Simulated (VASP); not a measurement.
A run of VASP 6.6.1 is set up as follows.

File INCAR:

```
SYSTEM = GaAs
PREC     = Accurate       ! precision mode
ENCUT    = 500            ! plane-wave cutoff, eV
EDIFF    = 1E-6           ! SCF threshold, eV
ISMEAR   = 0              ! smearing method
SIGMA    = 0.01           ! smearing width, eV
LREAL    = .False.        ! projectors in reciprocal space
LASPH    = .True.         ! aspherical terms in the spheres
NELM     = 120            ! most SCF steps
ALGO     = Normal         ! electronic algorithm
ISIF     = 2              ! what is computed and relaxed
LWAVE    = .False.        ! write WAVECAR
LCHARG   = .False.        ! write CHGCAR
GGA      = PE             ! functional
NBANDS   = 16             ! bands
GGA_COMPAT= .False.
```

The input KPOINTS:

```
Automatic mesh
0
Gamma
  10 10 10
  0 0 0
```

File POSCAR:

```
GaAs
1.0
    0.0000000000      2.8725648353      2.8725648353
    2.8725648353      0.0000000000      2.8725648353
    2.8725648353      2.8725648353      0.0000000000
Ga As
1 1
Direct
    0.0000000000      0.0000000000      0.0000000000
    0.2500000000      0.2500000000      0.2500000000
```

Potentials or basis: VASP PAW PBE potentials, release 64 (Ga_d, As).

Launch:

```console
$ cat potpaw_PBE.64/Ga_d/POTCAR potpaw_PBE.64/As/POTCAR > POTCAR
$ mpirun -np 1 vasp_std > vasp.out
```

Task: Predict the pressure.

Result: 0.1 GPa.

Task: Predict the band gap on the k mesh.

Result: 0.16 eV.

Caveat: semilocal functionals underestimate gaps, and a narrow one can read as zero.

Run time: the PBE single point behind this (2 atoms in its input) took 29 s on one MPI rank of Intel Xeon 8481C. The host was shared with other jobs.
